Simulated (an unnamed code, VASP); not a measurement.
## Two plane-wave programs on Zn4SiAg4SnTe6Se4

Contents of INCAR:

```
SYSTEM = Zn4SiAg4SnTe6Se4
ALGO     = Normal         ! electronic algorithm
EDIFF    = 1E-7           ! SCF threshold, eV
ENCUT    = 520            ! plane-wave cutoff, eV
GGA      = PE             ! functional
ISIF     = 2              ! what is computed and relaxed
ISMEAR   = 0              ! smearing method
LASPH    = .True.         ! aspherical terms in the spheres
LCHARG   = .False.        ! write CHGCAR
LREAL    = Auto         
LUSENCCL = .False.      
LWAVE    = .False.        ! write WAVECAR
NBANDS   = 101            ! bands
NELM     = 60             ! most SCF steps
PREC     = Accurate       ! precision mode
SIGMA    = 0.1            ! smearing width, eV
```

KPOINTS

```
k-points
0
Gamma
  5 5 3
  0 0 0
```

The input POSCAR:

```
Zn4SiAg4SnTe6Se4
1.0
    3.1188360000      3.0853670000      6.0852810000
   -3.0856210000     -3.1043970000      6.0782390000
    9.3424140000     -6.2220180000      3.0754740000
Si Zn Se Ag Sn Te
1 4 4 4 1 6
Direct
    0.0953489580      0.5110752936      0.8033796914
    0.0012699774      0.9734837198      0.9860194130
    0.7997096859      0.0111798613      0.4109841945
    0.4747129520      0.4873026623      0.0081767412
    0.9136978169      0.4781239107      0.1942542023
    0.5979312407      0.8886928991      0.5850736851
    0.9904509966      0.8417478102      0.8021870176
    0.1541871233      0.8909398430      0.4086403496
    0.2653850018      0.3851356253      0.2007187002
    0.2247249259      0.9937660995      0.6038540700
    0.6151366967      0.9897692837      0.7856267199
    0.2938946648      0.5195592373      0.4060950843
    0.6939889061      0.5256892394      0.5945311765
    0.3752964851      0.0077405858      0.2122557378
    0.4552621074      0.3867015716      0.8031602862
    0.3719051952      0.8627179489      0.9965740637
    0.7884104032      0.8650318763      0.1999242162
    0.6865602480      0.3746428772      0.3900897802
    0.0688887405      0.3850972268      0.6192238015
    0.8731173194      0.3640936579      0.9912528032
```

Input for the unnamed code:

```yaml
crystal:
  lattice:
    - [3.118836, 3.085367, 6.085281]
    - [-3.085621, -3.104397, 6.078239]
    - [9.342414, -6.222018, 3.075474]
  atoms:
    - { symbol: Si, position: [0.095348958, 0.5110752936, 0.8033796914] }
    - { symbol: Zn, position: [0.0012699774, 0.9734837198, 0.986019413] }
    - { symbol: Zn, position: [0.7997096859, 0.0111798613, 0.4109841945] }
    - { symbol: Zn, position: [0.474712952, 0.4873026623, 0.0081767412] }
    - { symbol: Zn, position: [0.9136978169, 0.4781239107, 0.1942542023] }
    - { symbol: Se, position: [0.5979312407, 0.8886928991, 0.5850736851] }
    - { symbol: Se, position: [0.9904509966, 0.8417478102, 0.8021870176] }
    - { symbol: Se, position: [0.1541871233, 0.890939843, 0.4086403496] }
    - { symbol: Se, position: [0.2653850018, 0.3851356253, 0.2007187002] }
    - { symbol: Ag, position: [0.2247249259, 0.9937660995, 0.60385407] }
    - { symbol: Ag, position: [0.6151366967, 0.9897692837, 0.7856267199] }
    - { symbol: Ag, position: [0.2938946648, 0.5195592373, 0.4060950843] }
    - { symbol: Ag, position: [0.6939889061, 0.5256892394, 0.5945311765] }
    - { symbol: Sn, position: [0.3752964851, 0.0077405858, 0.2122557378] }
    - { symbol: Te, position: [0.4552621074, 0.3867015716, 0.8031602862] }
    - { symbol: Te, position: [0.3719051952, 0.8627179489, 0.9965740637] }
    - { symbol: Te, position: [0.7884104032, 0.8650318763, 0.1999242162] }
    - { symbol: Te, position: [0.686560248, 0.3746428772, 0.3900897802] }
    - { symbol: Te, position: [0.0688887405, 0.3850972268, 0.6192238015] }
    - { symbol: Te, position: [0.8731173194, 0.3640936579, 0.9912528032] }
basis:
  ecutwfc: 420
kpoints:
  mp_grid: { grid: [5, 5, 3] }
hamiltonian:
  xc: pbe
scf:
  occupations: { method: gaussian, width: 0.1 }
  n_extra_bands: 10
output:
  forces: true
  stress: true
  eigenvalues: true
  populations: true
  dos:
    method: { smearing: { sigma: 0.1, scheme: gaussian } }
    projected: true
    de: 0.02
  write_density: true
  write_potential: true
  elf: true
  volumetric_format: npy
```

Alike in both runs: task single point; functional PBE; k mesh 5 × 5 × 3; occupations gaussian, width 0.1 eV; no spin polarisation.

|  | VASP | unnamed code |
| --- | --- | --- |
| version | VASP 6.6.1 | unnamed code |
| potentials or method | VASP PAW PBE potentials, release 64 (Si, Zn, Se, Ag, Sn_d, Te) | scalar-relativistic, plane waves, PAW |
| plane-wave cutoff (eV) | 520 | 420 |
| valence electrons in the cell | 170 | 302 |

```tsv
	VASP	unnamed code	unnamed code less VASP
gap on the k mesh at the Fermi level (eV)	none	none	-
pressure (GPa)	0.0	0.0	-0.04
traceless stress, the component that is largest in VASP (GPa)	0.05	0.05	+0.006
rms of the force components (eV/Å)	0.013	0.012	-0.0006
```

Atom by atom the forces differ by 0.007 eV/Å (rms over components). A gap of «none» marks a metal or a gap that the smearing closes. VASP's potentials hold 170 valence electrons a cell and the unnamed code's 302, so a difference there can come from the potentials and not from the codes.

Spin-orbit coupling is off throughout.

Run times:

- unnamed code: 6.3 min of wall time on 4 threads of an Arm Neoverse N1, started by `dft run input.yaml --threads 4 --pin off --max-ram 9216MiB --backend cpu --events-out ev --progress --plain --runs-dir out`.

Each run was timed once on a shared host, so it is rough. A time includes anything else that the run computed. The unnamed code was a development build.
